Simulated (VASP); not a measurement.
Runs of VASP 6.6.1 on Si. The structure is that of space group P6/mmm (No. 191), or close to it. The cells are those of the table. This isn't the form of Si at room conditions, which is diamond.

```csv
task,cell,gap on the mesh (eV),pressure (GPa)
relaxation of cell and atoms,"relaxed from a = 2.527, b = 2.527, c = 2.373 Å, angles 90.0, 90.0, 120.0°, 1 atom",none,0.1
single point,"a = 2.564, b = 2.564, c = 2.430 Å, angles 90.0, 90.0, 120.0°, 1 atom",none,9.9
relaxation of cell and atoms,"relaxed to 30 GPa from a = 2.527, b = 2.527, c = 2.373 Å, angles 90.0, 90.0, 120.0°, 1 atom",none,30.0
single point,"a = 2.513, b = 2.513, c = 2.387 Å, angles 90.0, 90.0, 120.0°, 1 atom",none,(a)
```

Alike in all rows: level r2SCAN; potentials or basis VASP PAW PBE potentials, release 64 (Si); no spin polarisation; k mesh 13 × 13 × 12; cutoff (eV) 550; smearing methfessel-paxton 0.1 eV.

Problem. Estimate the missing entries.

Solution. (a) 19.9.

Caveats: the PAW data sets were made with another functional, which shifts forces and pressure a little; the cell stands under pressure (at least some runs); the cell is relaxed towards a set pressure, so the run minimises the enthalpy, not the energy (at least some runs).

A gap of «none» marks levels without a gap at the run's occupations.

Wall-clock times: r2SCAN single point (2 runs), 27 to 30 s each; r2SCAN cell relaxation (2 runs), 3.2 to 4.1 min each. They ran on one MPI rank of Intel Xeon (Emerald Rapids) or Intel Xeon 8481C. Launch command: `mpirun -np 1 vasp_std > vasp.out`. Each time covers all that its run computed. The hosts were shared with other jobs, which can slow a run.
